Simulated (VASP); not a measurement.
Wanted: the native input for a VASP 6.6.1 run.

```yaml
Task: single point
Functional: PBE
Potentials_or_basis: VASP PAW PBE potentials, release 64 (Mg, S)
Cutoff: 520 eV
k_mesh: 12 × 12 × 4
Occupations: fermi-dirac, width 0.02 eV
Spin: no spin polarisation
Dipole_correction: no
Further_INCAR_settings: ALGO = Normal; EDIFF = 1e-06; NBANDS = 16
```

The structure of MgS lies in POSCAR:

```
MgS
1.0
    4.0286648135      0.0000000000      0.0000000000
   -2.0143324067      3.4889260718      0.0000000000
    0.0000000000      0.0000000000      6.4542161908
Mg S
2 2
Direct
    0.6666666667      0.3333333333      0.4971196674
    0.3333333333      0.6666666667      0.9971196674
    0.3333333333      0.6666666667      0.3778793326
    0.6666666667      0.3333333333      0.8778793326
```

The input as run:

INCAR

```
SYSTEM = MgS
  ALGO = Normal
  EDIFF = 1E-6
  ENCUT = 520
  GGA = PE
  ISIF = 2
  ISMEAR = -1
  LASPH = .TRUE.
  LCHARG = .FALSE.
  LREAL = .FALSE.
  LWAVE = .FALSE.
  NBANDS = 16
  NELM = 60
  PREC = Accurate
  SIGMA = 0.02
```

KPOINTS

```
k-points
0
G
  12 12 4
  0 0 0
```

Potentials or basis: VASP PAW PBE potentials, release 64 (Mg, S).

The run is started by

```bash
$ cat potpaw_PBE.64/Mg/POTCAR potpaw_PBE.64/S/POTCAR > POTCAR
$ mpirun -np 1 vasp_std > vasp.out
```

It gave:

| Property | Result |
| --- | --- |
| Pressure | 0.9 GPa |
| Largest force | 0.003 eV/Å |
| Band gap on the k mesh | 3.46 eV |

Wall time 47 s on 1 thread of Intel(R) Xeon(R) Platinum 8488C (Sapphire Rapids), with other jobs on the host, peak memory 0.23 GiB.
